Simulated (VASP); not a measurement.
# BH24C12F3 in VASP: a series of runs, part 2 of 2

VASP 6.6.1. Earlier steps stand in the parts before.

## Step 4: Single point, PBE+D3(BJ)

This run uses another cell than the first one, of 12.92 Å³/atom, 1.736 times its volume.

Input file INCAR:

```
ALGO = Normal ; EDIFF = 1E-6
ENCUT = 520 ; GGA = PE
ISIF = 2 ; ISMEAR = -1
IVDW = 12 ; LASPH = True
LCHARG = False ; LREAL = Auto
LWAVE = False ; NBANDS = 74
NELM = 100 ; PREC = Accurate
SIGMA = 0.05
```

Input file KPOINTS:

```
k-points
0
Gamma
  1 1 1
```

Input file POSCAR:

```
BH24C12F3
1.0
    8.0257430000      0.0000000000      0.0000000000
    0.0000000000      8.0257430000      0.0000000000
    0.0000000000      0.0000000000      8.0257430000
B F C H
1 3 12 24
Direct
    0.9908739914      0.8586494733      0.5870235317
    1.1556313229      0.8992313858      0.5439371782
    0.8576277611      0.8929765132      0.5034923246
    0.9725953099      0.7368663562      0.7103516771
    0.9300945719      0.7396947547      0.1701773904
    0.8092210279      0.6279169418      0.1760460060
    0.6119558027      0.3161701041      0.1137090983
    0.5595743597      0.3232847102     -0.0505373770
    0.4492045160     -0.0667103345      0.8395359782
    0.5510891640     -0.1588264164      0.7540111863
    0.4693023437      0.3917892711      0.5359752985
    0.4520204547      0.2456470385      0.4493914146
    0.3472824884      0.6847714909      0.2315299655
    0.2769712412      0.6821050711      0.0719185750
    0.0169828513      0.2397908829      0.6498837553
    0.1488584920      0.2780178732      0.7379129882
    0.9212854187      0.8736262798      0.1907362346
    1.0585063589      0.7046948800      0.2310440292
    0.6947269555      0.6767348518      0.1359500298
    0.7775230281      0.4932876620      0.1689812395
    0.7584219928      0.3031370429      0.1359375699
    0.5526591121      0.4052459691      0.2257111896
    0.6710157552      0.3378254200     -0.1440614283
    0.4351746623      0.3386103941     -0.0840046834
    0.3229981324     -0.0620752496      0.8627986219
    0.4857120394     -0.0102046627      0.9507157157
    0.5352401641     -0.2167026779      0.6111459089
    0.6822670499     -0.1416192868      0.7533757311
    0.4737256102      0.5132359708      0.4608794475
    0.5186435698      0.3843008678      0.6619947835
    0.3927860635      0.2364142485      0.3309350922
    0.4577644712      0.1238390016      0.5138340463
    0.2978540429      0.7563411886      0.3396196464
    0.4510859618      0.6020626377      0.2444882673
    0.1948480035      0.7783578418      0.0321340965
    0.3596053350      0.6335114394     -0.0282964456
   -0.0854126528      0.1822510389      0.7094794837
    0.0171074504      0.1996699869      0.5155036736
    0.1457684354      0.3233470097      0.8768533954
    0.2564996163      0.3088062999      0.6707416373
```

Command:

```bash
> cat potpaw_PBE.64/B/POTCAR potpaw_PBE.64/F/POTCAR potpaw_PBE.64/C/POTCAR potpaw_PBE.64/H/POTCAR > POTCAR
> mpirun -np 1 vasp_gam > vasp.out
```

Wall time 92 s (1 thread of Intel Xeon Platinum 8259CL at 2.50GHz (Skylake/Cascade Lake), shared host); peak memory 0.53 GiB.

Results (log left out):

| Quantity | Value |
| --- | --- |
| Free energy | -210.4950 eV |
| Pressure | -0.6 GPa |
| Largest force | 5.744 eV/Å |
| Band gap on the k mesh | 3.67 eV |
| Dispersion energy per atom | -0.041 eV |

Forces on the atoms (eV/Å):
```
B    2.886 -2.715  1.348
F   -2.633 -0.240  0.498
F   -0.576  1.063 -0.668
F    0.446  1.830 -1.169
C    3.240 -0.986  3.566
C   -1.009 -0.064 -1.270
C    1.144  2.788  0.147
C    4.188  0.090  1.813
C    0.083 -0.220  1.294
C    0.637 -1.127 -5.596
C    1.122 -0.658 -2.476
C   -0.684  0.471  2.324
C   -1.998  0.227 -2.570
C    3.479  0.595  2.074
C   -0.625 -2.169 -1.529
C   -0.057  1.983  2.658
H   -0.832  0.173 -0.927
H   -1.731  0.038 -1.320
H   -2.019  1.153 -0.322
H    1.955  0.643  0.632
H   -2.477 -0.281 -0.385
H    0.662 -2.860 -2.292
H   -1.933 -1.109  0.856
H   -1.572  0.549 -0.593
H   -2.849 -0.386 -1.372
H    1.804  1.096  1.460
H   -0.746  0.650  3.018
H    1.098  0.057  1.098
H   -0.415 -1.177  1.355
H   -0.023  0.460 -0.104
H    0.037  0.173 -0.941
H    0.192  0.447 -0.009
H    0.298 -0.469 -0.597
H    0.615 -0.119  0.473
H   -1.014  0.167 -0.220
H   -0.717 -0.361  0.444
H   -1.673  0.252  0.799
H    0.487  0.854  0.690
H   -0.152 -1.167 -1.806
H    1.361  0.351 -0.386
```

Stress tensor (GPa, compression positive):
```
 2.81 -0.41  0.17
-0.41 -1.20 -0.86
 0.17 -0.86 -3.37
```

Levels at points of the mesh, in eV from the valence-band top:
| k point | band 45 | band 46 | band 47 | band 48 | band 49 | band 50 | band 51 | band 52 |
| --- | --- | --- | --- | --- | --- | --- | --- | --- |
| (0.00, 0.00, 0.00) | -0.87 | -0.60 | -0.24 | 0.00 | 3.67 | 4.05 | 4.14 | 4.46 |

Caveat: the k points lie up to 0.78 Å⁻¹ apart.

## Step 5: Single point, PBE+D3(BJ)

This run uses another cell than the first one, of 15.51 Å³/atom, 2.084 times its volume.

Input file INCAR:

```
SYSTEM = BH24C12F3
PREC     = Accurate       ! precision mode
ENCUT    = 520            ! plane-wave cutoff, eV
EDIFF    = 1E-6           ! SCF threshold, eV
ISMEAR   = -1             ! smearing method
SIGMA    = 0.05           ! smearing width, eV
LREAL    = Auto         
LASPH    = .TRUE.         ! aspherical terms in the spheres
NELM     = 100            ! most SCF steps
ALGO     = Normal         ! electronic algorithm
ISIF     = 2              ! what is computed and relaxed
LWAVE    = .FALSE.        ! write WAVECAR
LCHARG   = .FALSE.        ! write CHGCAR
GGA      = PE             ! functional
IVDW     = 12             ! dispersion correction
NBANDS   = 74             ! bands
```

Input file KPOINTS:

```
regular mesh
0
G
  1 1 1
  0 0 0
```

Input file POSCAR:

```
BH24C12F3
1.0
    8.5288520000      0.0000000000      0.0000000000
    0.0000000000      8.5288520000      0.0000000000
    0.0000000000      0.0000000000      8.5288520000
B F C H
1 3 12 24
Direct
    0.9701121431      0.7337353916      0.6052777863
    1.0770522648      0.6710944736      0.5109952320
    0.8683251523      0.8370358329      0.5496269825
    0.9656236903      0.6936948549      0.7549947344
    0.8832088384      0.4914900319      0.1869573732
    0.8261102271      0.6367796639      0.1805261382
    0.4594376841      0.2951508539      0.1524977195
    0.4654837228      0.4477105743      0.1200231207
    0.6943332964      0.0927626478      0.8064332959
    0.6090225008     -0.0346853226      0.8363361566
    0.4680307587      0.4665427711      0.6066789152
    0.6175925755      0.4535587626      0.5635329816
    0.2091634017      0.7478580856      0.1127928689
    0.2375342999      0.8744445596      0.0260952609
    0.0729041483      0.3075480919      0.7003578233
    0.1400735397      0.1920859196      0.7812030734
    1.0013969651      0.4677715439      0.2296613907
    0.8138119317      0.3905435549      0.1496654114
    0.8949058696      0.7384130337      0.2166953614
    0.7081889346      0.6604411479      0.1371475811
    0.4634353816      0.2069176931      0.0599629803
    0.4508650121      0.2525961884      0.2729214230
    0.4746108119      0.4913702885      0.0001049273
    0.4613099446      0.5364253279      0.2119791071
    0.7809113401      0.0951757074      0.7121782866
    0.6814746333      0.1997693553      0.8756347014
    0.6221380665     -0.1415914085      0.7672997989
    0.5224506043     -0.0381417885      0.9306911853
    0.3757013572      0.4912724269      0.5215499924
    0.4307622506      0.4521764469      0.7281444987
    0.6548921951      0.4664810002      0.4418265695
    0.7091336391      0.4280438811      0.6492850993
    0.2193662957      0.7499149138      0.2403214518
    0.1730887684      0.6373176560      0.0600573247
    0.2717019375      0.9861367298      0.0781803832
    0.2265864796      0.8716866416     -0.1012580646
   -0.0456621429      0.3474184824      0.7270402790
    0.1334463107      0.3680053640      0.6054391389
    0.0785623031      0.1324549606      0.8761935698
    0.2593047665      0.1531019602      0.7558975401
```

Potentials or basis: VASP PAW PBE potentials, release 64 (B, F, C, H).

Command:

```bash
> cat potpaw_PBE.64/B/POTCAR potpaw_PBE.64/F/POTCAR potpaw_PBE.64/C/POTCAR potpaw_PBE.64/H/POTCAR > POTCAR
> mpirun -np 1 vasp_gam > vasp.out
```

OUTCAR:

```text
SYSTEM = BH24C12F3
   PREC = Accurate
   ENCUT = 520
   EDIFF = 1E-6
   ISMEAR = -1
   LREAL = Auto
   LASPH = .TRUE.
   NELM = 100
   ISIF = 2
   GGA = PE
   IVDW = 12
 IVDW          = 12

 ion  position               nearest neighbor table
   1  0.970  0.734  0.605-   4 1.32   3 1.32   2 1.33
   2  0.077  0.671  0.511-   1 1.33
   3  0.868  0.837  0.550-   1 1.32
   4  0.966  0.694  0.755-   1 1.32
   5  0.883  0.491  0.187-  17 1.09  18 1.09   6 1.33
   6  0.826  0.637  0.181-  20 1.09  19 1.09   5 1.33
[... 351 lines left out ...]
  Total       0.18877    -0.21267    -0.49844    -0.06798    -0.56052    -0.14381
  in kB       0.48751    -0.54922    -1.28723    -0.17556    -1.44755    -0.37139
  external pressure =       -0.45 kB  Pullay stress =        0.00 kB

 VOLUME and BASIS-vectors are now :
 -----------------------------------------------------------------------------
  energy-cutoff  :      520.00
  volume of cell :      620.40
      direct lattice vectors                 reciprocal lattice vectors
     8.528852000  0.000000000  0.000000000     0.117249074  0.000000000  0.000000000
     0.000000000  8.528852000  0.000000000     0.000000000  0.117249074  0.000000000
     0.000000000  0.000000000  8.528852000     0.000000000  0.000000000  0.117249074

 POSITION                                       TOTAL-FORCE (eV/Angst)
 -----------------------------------------------------------------------------------
      8.27394      6.25792      5.16232        -0.106978      0.059394     -0.020637
      0.65717      5.72367      4.35820         0.148897     -0.043902     -0.088680
      7.40582      7.13895      4.68769        -0.058124      0.098943     -0.107330
      8.23566      5.91642      6.43924         0.022818     -0.084904      0.192306
      7.53276      4.19185      1.59453        -0.002258     -0.033901      0.004600
      7.04577      5.43100      1.53968         0.001182      0.010229     -0.006523
[... 32 lines left out ...]
      0.67005      1.12969      7.47293         0.003114      0.010041      0.007230
      2.21157      1.30578      6.44694         0.017626     -0.000513     -0.004336
 -----------------------------------------------------------------------------------
    total drift:                                0.003472     -0.045085     -0.021008

  FREE ENERGIE OF THE ION-ELECTRON SYSTEM (eV)
  ---------------------------------------------------
  free  energy   TOTEN  =      -216.4396365091 eV

  energy  without entropy=     -216.4396365091  energy(sigma->0) =     -216.43963651
```

stdout:

```text
POSCAR found type information on POSCAR B F C H
 POSCAR found :  4 types and      40 ions
 scaLAPACK will be used
 LDA part: xc-table for (Slater+PW92), standard interpolation
 POSCAR, INCAR and KPOINTS ok, starting setup
 FFT: planning ... GRIDC
 FFT: planning ... GRID_SOFT
 FFT: planning ... GRID
 WAVECAR not read
 entering main loop
```

Wall time 89 s (1 thread of Intel Xeon Platinum 8259CL at 2.50GHz (Skylake/Cascade Lake), shared host); peak memory 0.53 GiB.

What came out:

| Quantity | Value |
| --- | --- |
| Free energy | -216.4396 eV |
| Pressure | 0.0 GPa |
| Largest force | 0.211 eV/Å |
| Band gap on the k mesh | 5.08 eV |
| Dispersion energy per atom | -0.034 eV |

Forces in eV/Å, atoms in the order of the input:
```
B   -0.107  0.059 -0.021
F    0.149 -0.044 -0.089
F   -0.058  0.099 -0.107
F    0.023 -0.085  0.192
C   -0.002 -0.034  0.005
C    0.001  0.010 -0.007
C   -0.005 -0.057  0.010
C   -0.005  0.041 -0.013
C    0.020  0.006 -0.009
C   -0.009 -0.020  0.010
C   -0.031  0.011  0.002
C    0.032  0.003 -0.002
C   -0.006 -0.031  0.038
C    0.014  0.023 -0.029
C   -0.018  0.013 -0.017
C    0.006 -0.005  0.012
H    0.013 -0.010  0.002
H    0.006  0.017  0.022
H   -0.009 -0.019 -0.022
H   -0.012  0.005 -0.011
H   -0.016 -0.002  0.006
H    0.004 -0.010  0.000
H   -0.010  0.005  0.004
H    0.007 -0.003 -0.007
H   -0.045  0.004  0.028
H    0.009  0.004  0.002
H   -0.010 -0.015  0.002
H    0.051 -0.015 -0.020
H   -0.009  0.015  0.003
H   -0.012  0.001  0.008
H    0.008  0.010  0.001
H    0.006 -0.004  0.009
H    0.001  0.002  0.015
H   -0.005 -0.014 -0.007
H    0.011  0.013  0.011
H   -0.001  0.007 -0.013
H   -0.014  0.006  0.003
H    0.005  0.004 -0.016
H    0.003  0.010  0.007
H    0.018 -0.001 -0.004
```

Stress tensor (GPa, compression positive):
```
 0.05 -0.02 -0.04
-0.02 -0.05 -0.14
-0.04 -0.14 -0.13
```

Caveat: the k points lie up to 0.74 Å⁻¹ apart.

## Step 6: Summary

| cell | gap on the mesh (eV) | pressure (GPa) | largest force (eV/Å) |
| --- | --- | --- | --- |
| a = 6.677 Å, 40 atoms | 3.38 | 13.0 | 7.15 |
| a = 7.215 Å, 40 atoms | 3.27 | 4.6 | 8.48 |
| a = 8.026 Å, 40 atoms | 3.67 | -0.6 | 5.74 |
| a = 8.529 Å, 40 atoms | 5.08 | 0.0 | 0.21 |

Alike in all rows: task single point; level PBE+D3(BJ); potentials or basis VASP PAW PBE potentials, release 64 (B, F, C, H); no spin polarisation; k mesh 1 × 1 × 1; cutoff (eV) 520; smearing fermi-dirac 0.05 eV.

Caveats: all runs use coarse meshes.

Total energies depend on the potentials used, so only differences within one code and one set of settings carry meaning.
